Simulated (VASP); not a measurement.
Input of a VASP 6.6.1 run:

File INCAR:

```
PREC = Accurate ; ENCUT = 520
EDIFF = 1E-7 ; ISMEAR = 0
SIGMA = 0.02 ; LREAL = False
LASPH = True ; NELM = 150
ALGO = Normal ; ISIF = 2
LWAVE = False ; LCHARG = False
LMAXMIX = 4 ; LDAU = True
LDAUTYPE = 2 ; LDAUL = 2 -1
LDAUU = 3.7 0 ; LDAUJ = 0 0
LDAUPRINT = 1 ; GGA = PE
NBANDS = 53
```

The input KPOINTS:

```
Automatic mesh
0
Gamma
  4 4 4
```

Contents of POSCAR:

```
Cr2O3
1.0
    2.4564000900      1.4182032500      4.4896300000
   -2.4564000900      1.4182032500      4.4896300000
    0.0000000000     -2.8364065000      4.4896300000
Cr O
4 6
Direct
    0.8475000000      0.8475000000      0.8475000000
    0.6525000000      0.6525000000      0.6525000000
    0.1525000000      0.1525000000      0.1525000000
    0.3475000000      0.3475000000      0.3475000000
    0.0519000000      0.4481000000      0.7500000000
    0.7500000000      0.0519000000      0.4481000000
    0.4481000000      0.7500000000      0.0519000000
    0.9481000000      0.5519000000      0.2500000000
    0.2500000000      0.9481000000      0.5519000000
    0.5519000000      0.2500000000      0.9481000000
```

Potentials or basis: VASP PAW PBE potentials, release 64 (Cr_pv, O).

Launch:

```bash
$ cat potpaw_PBE.64/Cr_pv/POTCAR potpaw_PBE.64/O/POTCAR > POTCAR
$ mpirun -np 1 vasp_std > vasp.out
```

Problem. What does it give for the band gap on the k mesh?

Solution. Zero (band 42 reaches 7.86 eV, above the bottom of band 43 at 7.61 eV).

Problem. Predict the largest force.

Solution. 1.251 eV/Å.

Problem. Predict the pressure.

Solution. 9.3 GPa.

Forces in eV/Å, atoms in the order of the input:
```
Cr   0.000  0.000  0.983
Cr   0.000  0.000 -0.983
Cr   0.000  0.000 -0.983
Cr   0.000  0.000  0.983
O    1.251  0.000  0.000
O   -0.626  1.084  0.000
O   -0.626 -1.084  0.000
O   -1.251  0.000  0.000
O    0.626 -1.084  0.000
O    0.626  1.084  0.000
```

Caveat: the k points lie up to 0.39 Å⁻¹ apart; the run has no spin polarisation; U without spin polarisation on a metal has little footing; forces of over 1 eV/Å act on the atoms, so gaps and moduli don't describe the material at rest. Spin polarisation is off, so any magnetic state and its effect on volume and gap are missing.

Run time: a run of the PBE+U single point behind this (10 atoms in its input) needed 57 s of wall time on one MPI rank of Intel Xeon 6975P-C (Granite Rapids). The host was shared, so the time is rough.
